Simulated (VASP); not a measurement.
# ZnO (P6_3mc) in VASP: single point with PBE

Aim: the single point of ZnO with PBE.

Everything below comes from runs of VASP 6.6.1. Logs are shortened: lines on timing, memory, paths and dates and some standing lists are left out, and cuts for length are marked.

### Step 1. The cell of the first run

It takes space group P6_3mc (No. 186, hexagonal). Conventional cell: a = 3.187 Å, b = 3.187 Å, c = 5.290 Å, α = 90.00°, β = 90.00°, γ = 120.00°. Zn (site symmetry 3m) has 4 O at 1.96 to 1.97 Å within 2.6 Å. Within 2.6 Å of O (site symmetry 3m) lie 4 Zn at 1.96 to 1.97 Å.

### Step 2. Single point, PBE (epitaxial xy strain -1.5%)

INCAR

```
PREC = Accurate
ENCUT = 1340
EDIFF = 1E-6
ISMEAR = -1
SIGMA = 0.02
LREAL = F
LASPH = T
NELM = 120
ALGO = Normal
ISIF = 2
LWAVE = F
LCHARG = F
GGA = PE
NBANDS = 26
GGA_COMPAT = F
```

KPOINTS

```
regular mesh
0
Gamma
  12 12 6
```

POSCAR

```
ZnO
1.0
    3.1868107566      0.0000000000      0.0000000000
   -1.5934053783      2.7598590723      0.0000000000
    0.0000000000      0.0000000000      5.2896435280
Zn O
2 2
Direct
    0.3333333333      0.6666666667      0.0015669153
    0.6666666667      0.3333333333      0.5015669153
    0.3333333333      0.6666666667      0.3734330847
    0.6666666667      0.3333333333      0.8734330847
```

Potentials or basis: VASP PAW PBE potentials, release 64 (Zn, O_h).

On the command line:

```sh
$ cat potpaw_PBE.64/Zn/POTCAR potpaw_PBE.64/O_h/POTCAR > POTCAR
$ mpirun -np 1 vasp_std > vasp.out
```

OUTCAR:

```text
PREC = Accurate
   ENCUT = 1340
   EDIFF = 1E-6
   ISMEAR = -1
   LREAL = F
   LASPH = T
   NELM = 120
   ISIF = 2
   GGA = PE

 ion  position               nearest neighbor table
   1  0.333  0.667  0.002-   4 1.96   4 1.96   4 1.96   3 1.97
   2  0.667  0.333  0.502-   3 1.96   3 1.96   3 1.96   4 1.97
   3  0.333  0.667  0.373-   2 1.96   2 1.96   2 1.96   1 1.97
   4  0.667  0.333  0.873-   1 1.96   1 1.96   1 1.96   2 1.97

  LATTYP: Found a hexagonal cell.
 ALAT       =     3.1868107566
 C/A-ratio  =     1.6598549246

  Lattice vectors:

 A1 = (   3.1868107566,   0.0000000000,   0.0000000000)
 A2 = (  -1.5934053783,   2.7598590723,   0.0000000000)
 A3 = (   0.0000000000,   0.0000000000,   5.2896435280)

Analysis of symmetry for initial positions (statically):
=====================================================================
 Subroutine PRICEL returns:
 Original cell was already a primitive cell.

 Routine SETGRP: Setting up the symmetry group for a
 hexagonal supercell.

 Subroutine GETGRP returns: Found 12 space group operations
 (whereof  6 operations were pure point group operations)
 out of a pool of 24 trial point group operations.

The static configuration has the point symmetry C_3v.
 The point group associated with its full space group is C_6v.

Analysis of symmetry for dynamics (positions and initial velocities):
=====================================================================
 Subroutine PRICEL returns:
 Original cell was already a primitive cell.

 Routine SETGRP: Setting up the symmetry group for a
 hexagonal supercell.

 Subroutine GETGRP returns: Found 12 space group operations
 (whereof  6 operations were pure point group operations)
 out of a pool of 24 trial point group operations.

The dynamic configuration has the point symmetry C_3v.
 The point group associated with its full space group is C_6v.

 Subroutine INISYM returns: Found 12 space group operations
 (whereof  6 operations are pure point group operations),
 and found     1 'primitive' translations

----------------------------------------------------------------------------------------

                                     Primitive cell

  volume of cell :      46.5232

  direct lattice vectors                    reciprocal lattice vectors
     3.186810757  0.000000000  0.000000000     0.313793343  0.181168671  0.000000000
    -1.593405378  2.759859072  0.000000000     0.000000000  0.362337342  0.000000000
[... 82 lines left out ...]
   ICHARG =      2    charge: 1-file 2-atom 10-const
   ISPIN  =      1    spin polarized calculation?
   LNONCOLLINEAR =      F non collinear calculations
   LSORBIT =      F    spin-orbit coupling
   LASPH  =      T    aspherical Exc in radial PAW
   ENCUT  = 1340.0 eV  98.49 Ry    9.92 a.u.   9.51  9.51 15.79*2*pi/ulx,y,z
   NELM   =    120;   NELMIN=  2; NELMDL= -5     # of ELM steps
   EDIFF  = 0.1E-05   stopping-criterion for ELM
   LREAL  =      F    real-space projection
   EDIFFG = 0.1E-04   stopping-criterion for IOM
   NSW    =      0    number of steps for IOM
   IBRION =     -1    ionic relax: 0-MD 1-quasi-New 2-CG
   NFREE  =      0    steps in history (QN), initial steepest desc. (CG)
   ISIF   =      2    stress and relaxation
   ISYM   =      2    0-nonsym 1-usesym 2-fastsym
   POTIM  = 0.5000    time-step for ionic-motion
   TEBEG  =    0.0;   TEEND  =   0.0 temperature during run
   PSTRESS=    0.0 pullay stress
   NELECT =      36.0000    total number of electrons
   NUPDOWN=      -1.0000    fix difference up-down
   EMIN   =  10.00;   EMAX   =-10.00  energy-range for DOS
   EFERMI =   0.00;   METHOD = LEGACY
   ISMEAR =    -1;   SIGMA  =   0.02  broadening in eV -4-tet -1-fermi 0-gaus
   EFERMI_NEDOS =   21; number of points for ismear=-14 and -15
   IALGO  =     38    algorithm
   IMIX   =      4    mixing-type and parameters
     AMIX     =   0.40;   BMIX     =  1.00
     AMIX_MAG =   1.60;   BMIX_MAG =  1.00
  volume/ion in A,a.u.               =      11.63        78.49
  Fermi-wavevector in a.u.,A,eV,Ry     =   1.502977  2.840216 30.734762  2.258941
  Thomas-Fermi vector in A             =   2.614148
   LORBIT       =      0    0 simple, 1 ext, 2 COOP (PROOUT), +10 PAW based schemes
   GGA     = PE    functional components
   LHFCALC =     F    Hartree Fock is set to
   AEXX    =    0.0000 exact exchange contribution
   IVDW    =     0    specifies the selected vdW correction
   LEPSILON=     F    determine dielectric tensor
   LRPA    =     F    only Hartree local field effects (RPA)
 non-spin polarized calculation
  energy-cutoff  :     1340.00
  volume of cell :       46.52
 maximum number of plane-waves:      5239
 NGX is ok and might be reduce to    40

 number of electron      36.0000001 magnetization

 Free energy of the ion-electron system (eV)
  ---------------------------------------------------
  ext. energy  EPLUGINS =         0.00000000
  ---------------------------------------------------
  free energy    TOTEN  =       -17.77854926 eV

  energy without entropy =      -17.77854926  energy(sigma->0) =      -17.77854926

 E-fermi :   2.1918     XC(G=0): -11.0411

 val. band max:        1.7605030650   @ k =   0.0000   0.0000   0.0000
 cond. band min:       2.5344152624   @ k =   0.0000   0.0000   0.0000
 fundamental gap:      0.7739121975
 Fermi energy:         2.1918181112

 k-point     1 :       0.0000    0.0000    0.0000
  band No.  band energies     occupation
      1     -16.5328      2.00000
      2     -15.8152      2.00000
      3      -4.1943      2.00000
      4      -4.1050      2.00000
      5      -4.0450      2.00000
      6      -4.0450      2.00000
[... 685 lines left out ...]
     25      15.3082      0.00000
     26      16.0714      0.00000

 [... further k-points ...]
[... 5 lines left out ...]
  --------------------------------------------------------------------------------------
  -------------------------------------------------------------------------------------
  Total        3.0266392      3.0266392      2.1341728      0.0000000      0.0000000      0.0000000
  in kB      104.2321375    104.2321375     73.4971630      0.0000000      0.0000000      0.0000000
  external PRESSURE =      93.9871460 kB  Pullay stress =       0.0000000 kB

 VOLUME and BASIS-vectors are now :
 -----------------------------------------------------------------------------
  energy-cutoff  :     1340.00
  volume of cell :       46.52
      direct lattice vectors                 reciprocal lattice vectors
     3.186810757  0.000000000  0.000000000     0.313793343  0.181168671  0.000000000
    -1.593405378  2.759859072  0.000000000     0.000000000  0.362337342  0.000000000
     0.000000000  0.000000000  5.289643528     0.000000000  0.000000000  0.189048656

 POSITION                                       TOTAL-FORCE (eV/Angst)
 -----------------------------------------------------------------------------------
     -0.00000      1.83991      0.00829        -0.000000      0.000000      0.021334
      1.59341      0.91995      2.65311        -0.000000      0.000000      0.021334
     -0.00000      1.83991      1.97533        -0.000000      0.000000     -0.021334
      1.59341      0.91995      4.62015         0.000000     -0.000000     -0.021334
 -----------------------------------------------------------------------------------
    total drift:                               -0.000000      0.000000      0.000187

  FREE ENERGIE OF THE ION-ELECTRON SYSTEM (eV)
  ---------------------------------------------------
  free  energy   TOTEN  =       -17.7785492610 eV

  energy  without entropy=      -17.7785492609  energy(sigma->0) =      -17.77854926
```

OSZICAR:

```text
N       E                     dE             d eps       ncg     rms          rms(c)
DAV:   1     0.444334530839E+03    0.44433E+03   -0.31570E+04  4016   0.383E+03
DAV:   2     0.566194879782E+02   -0.38772E+03   -0.36440E+03  4112   0.666E+02
DAV:   3    -0.168146012401E+02   -0.73434E+02   -0.70598E+02  4662   0.215E+02
DAV:   4    -0.209617458656E+02   -0.41471E+01   -0.41077E+01  4374   0.565E+01
DAV:   5    -0.210043793847E+02   -0.42634E-01   -0.42594E-01  4520   0.572E+00    0.154E+01
DAV:   6    -0.175804759117E+02    0.34239E+01   -0.59482E+00  6488   0.605E+01    0.932E+00
DAV:   7    -0.178261962274E+02   -0.24572E+00   -0.32014E+00  4420   0.171E+01    0.569E+00
DAV:   8    -0.178268114868E+02   -0.61526E-03   -0.54769E-01  5766   0.743E+00    0.188E+00
DAV:   9    -0.177763107489E+02    0.50501E-01   -0.10073E-01  5764   0.589E+00    0.439E-01
DAV:  10    -0.177783342876E+02   -0.20235E-02   -0.44595E-02  4020   0.168E+00    0.114E-01
DAV:  11    -0.177785518788E+02   -0.21759E-03   -0.11771E-03  4736   0.571E-01    0.326E-02
DAV:  12    -0.177785436354E+02    0.82434E-05   -0.28599E-04  4774   0.452E-01    0.148E-02
DAV:  13    -0.177785532953E+02   -0.96599E-05   -0.26211E-05  4956   0.961E-02    0.202E-02
DAV:  14    -0.177785492936E+02    0.40016E-05   -0.12371E-05  4670   0.368E-02    0.394E-03
DAV:  15    -0.177785492610E+02    0.32673E-07   -0.11116E-06  2816   0.912E-03
   1 F= -.17778549E+02 E0= -.17778549E+02  d E =-.318593E-10
```

stdout:

```text
POSCAR found type information on POSCAR ZnO
 POSCAR found :  2 types and       4 ions
 scaLAPACK will be used
 LDA part: xc-table for (Slater+PW92), standard interpolation
 POSCAR, INCAR and KPOINTS ok, starting setup
 FFT: planning ... GRIDC
 FFT: planning ... GRID_SOFT
 FFT: planning ... GRID
 WAVECAR not read
 entering main loop
```

Run time: 3.1 min. Hardware: 1 thread of Intel Xeon 6975P-C (Granite Rapids), shared host; peak memory 0.52 GiB.

What came out:

```
Free energy            : -17.7785 eV
Pressure               : 9.4 GPa
Largest force          : 0.021 eV/Å
Band gap on the k mesh : 0.77 eV
```

Forces on the atoms (eV/Å):
```
Zn   0.000  0.000  0.021
Zn   0.000  0.000  0.021
O    0.000  0.000 -0.021
O    0.000  0.000 -0.021
```

Levels at points of the mesh, in eV from the valence-band top:
| k point | band 15 | band 16 | band 17 | band 18 | band 19 | band 20 | band 21 | band 22 |
| --- | --- | --- | --- | --- | --- | --- | --- | --- |
| (0.00, 0.00, 0.00) | -0.81 | -0.12 | 0.00 | 0.00 | 0.77 | 5.43 | 8.03 | 13.29 |
| (0.50, 0.00, 0.00) | -2.93 | -2.28 | -1.41 | -0.82 | 5.88 | 6.91 | 7.36 | 8.81 |
| (0.00, 0.00, 0.50) | -0.40 | -0.40 | -0.40 | -0.40 | 3.46 | 3.46 | 10.00 | 10.00 |
| (0.50, 0.00, 0.50) | -1.54 | -1.54 | -1.50 | -1.50 | 5.67 | 5.67 | 8.56 | 8.56 |

Caveat: the cell differs from its parent crystal (epitaxial xy strain -1.5%); the cell stands under pressure; semilocal functionals underestimate gaps, and a narrow one can read as zero.
